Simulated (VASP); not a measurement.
**ZrO2: single point with PBE**

The system is ZrO2.

```
Zr O
1.0
     4.15213    0.00000    0.00000
     0.00000    4.15213    0.00000
     0.00000    0.00000   11.08322
Zr O
4 8
Direct
  0.00000 0.00000 0.00000
  0.00000 0.50000 0.25000
  0.50000 0.50000 0.50000
  0.50000 0.00000 0.75000
  0.50000 0.50000 0.30123
  0.00000 0.00000 0.19877
  0.00000 0.50000 0.44877
  0.00000 0.50000 0.05123
  0.00000 0.00000 0.80123
  0.50000 0.50000 0.69877
  0.50000 0.00000 0.94877
  0.50000 0.00000 0.55123
```

| Quantity | Value |
| --- | --- |
| Program | VASP 6.6.1 |
| Task | single point |
| Functional | PBE |
| Potentials or basis | VASP PAW PBE potentials, release 64 (Zr_sv, O) |
| Cutoff | 600 eV |
| k mesh | 6 × 6 × 2 |
| Occupations | gaussian, width 0.02 eV |
| Spin | no spin polarisation |
| Dipole correction | no |
| Further INCAR settings | ALGO = Normal; EDIFF = 1e-06; NBANDS = 60 |

| Property | Result |
| --- | --- |
| Pressure | -12.7 GPa |
| Largest force | 0.005 eV/Å |
| Band gap on the k mesh | 3.61 eV |

Forces on the atoms (eV/Å):
```
Zr   0.000  0.000  0.000
Zr   0.000  0.000  0.000
Zr   0.000  0.000  0.000
Zr   0.000  0.000  0.000
O    0.000  0.000 -0.005
O    0.000  0.000  0.005
O    0.000  0.000  0.005
O    0.000  0.000 -0.005
O    0.000  0.000 -0.005
O    0.000  0.000  0.005
O    0.000  0.000  0.005
O    0.000  0.000 -0.005
```

Stress tensor (GPa, compression positive):
```
-13.09   0.00   0.00
  0.00 -13.09   0.00
  0.00   0.00 -11.96
```

Levels at points of the mesh, in eV from the valence-band top:
```csv
k point,band 46,band 47,band 48,band 49,band 50,band 51
"(0.00, 0.00, 0.00)",-0.18,0.00,0.00,3.61,4.02,4.02
"(0.50, 0.00, 0.00)",-0.43,-0.39,-0.39,4.86,4.86,4.90
"(0.50, 0.50, 0.00)",-0.08,-0.08,-0.08,4.72,4.72,4.72
"(0.00, 0.00, 0.50)",-0.07,-0.07,-0.07,3.73,3.73,4.35
"(0.50, 0.00, 0.50)",-0.45,-0.39,-0.39,4.80,4.80,4.82
"(0.50, 0.50, 0.50)",-0.22,-0.22,-0.22,4.82,4.82,4.82
```

It took 10 min on 1 thread of Intel Xeon 8259CL (shared host), peak memory 0.44 GiB.

Caveat: the cell stands under tension. A k mesh can miss the band edges.
